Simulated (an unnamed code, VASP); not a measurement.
Two plane-wave programs on Ir

```
CELL_PARAMETERS angstrom
0.00000 1.91970 1.91970
1.91970 0.00000 1.91970
1.91970 1.91970 0.00000
ATOMIC_POSITIONS crystal
Ir 0.00000 0.00000 0.00000
```

Alike in both runs: task relaxation of cell and atoms; functional LDA; k mesh 18 × 18 × 18; occupations gaussian, width 0.1 eV; no spin polarisation.

|  | VASP | unnamed code |
| --- | --- | --- |
| version | VASP 6.6.1 | unnamed code |
| potentials or method | VASP PAW LDA potentials, release 64 (Ir), cutoff 600 eV | scalar-relativistic, plane waves, PAW |
| valence electrons in the cell | 9 | 17 |

The unnamed code gave:

| Property | Result |
| --- | --- |
| gap on the k mesh at the Fermi level, each at its own relaxed structure (eV) | none |
| relaxed volume (Å³/atom) | 13.84 |
| relaxed cell length with the largest relative difference (Å) | 2.695 |

Q: What did VASP give for the same quantities?

A: gap on the k mesh at the Fermi level, each at its own relaxed structure (eV): none; relaxed volume (Å³/atom): 13.93; relaxed cell length with the largest relative difference (Å): 2.701.

LDA's correlation is that of Perdew and Zunger in VASP and of Perdew and Wang (1992) in the unnamed code. A gap of «none» marks a metal or a gap that the smearing closes. VASP's potentials hold 9 valence electrons a cell and the unnamed code's 17, so a difference there can come from the potentials and not from the codes.

Spin-orbit coupling is off throughout.

Time and hardware:

|  | VASP | unnamed code |
| --- | --- | --- |
| wall time | not given | 11 s |
| run on | 1 core | 1 thread |
| processor | Intel Xeon Platinum 8259CL (Skylake/Cascade Lake) | Arm Neoverse V1 |
| launch command | `mpirun -np 1 vasp_std > vasp.out` | `dft run input.yaml --threads 1 --pin off --max-ram 3072MiB --backend cpu --events-out ev --progress --plain --runs-dir out` |

Each run was timed once on a host shared with other jobs, which can slow it. The unnamed code's time covers its whole relaxation, of 5 steps. The unnamed code was a development build. These times show the scale of the cost.
